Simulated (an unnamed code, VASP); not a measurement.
SnTe in VASP and in the unnamed code

```
Sn Te
1.0
     0.00000    3.15489    3.04590
     3.15489    0.00000    3.04590
     3.15489    3.15489    0.00000
Sn Te
1 1
Direct
  0.02726 0.97274 0.97274
  0.47464 0.52536 0.52536
```

Change from the starting cell: mode 4 frozen in at -0.170 Å, strain +e along z and -e/2 along x and y -0.0233.

Alike in both runs: task single point; functional LDA; k mesh 10 × 10 × 10; occupations gaussian, width 0.03 eV; no spin polarisation.

```csv
,VASP,unnamed code
version,VASP 6.6.1,unnamed code
potentials or method,"VASP PAW LDA potentials, release 64 (Sn_d, Te)","scalar-relativistic, plane waves, PAW"
plane-wave cutoff (eV),520,420
valence electrons in the cell,20,30
```

```csv
,VASP,unnamed code,unnamed code less VASP
gap on the k mesh at the Fermi level (eV),0.45,0.47,+0.018
least direct gap on the mesh (eV),0.62,0.63,+0.016
pressure (GPa),1.7,1.7,-0.05
"traceless stress, the component that is largest in VASP (GPa)",-3.09,-3.06,+0.032
rms of the force components (eV/Å),0.333,0.321,-0.0117
```

LDA's correlation is that of Perdew and Zunger in VASP and of Perdew and Wang (1992) in the unnamed code. Atom by atom the forces differ by 0.012 eV/Å (rms over components). VASP's potentials hold 20 valence electrons a cell and the unnamed code's 30, so a difference there can come from the potentials and not from the codes.

Spin-orbit coupling is off throughout.

How long it took:

- unnamed code: 33 s of wall time on 1 thread of an Arm Neoverse N1, started by `dft run input.yaml --threads 1 --pin off --max-ram 2048MiB --backend cpu --events-out ev --progress --plain --runs-dir out`.

Each time is that of a single run on a shared host, so it is rough. A run may also have computed things that aren't shown. The unnamed code was a development build. These times show the scale of the cost.
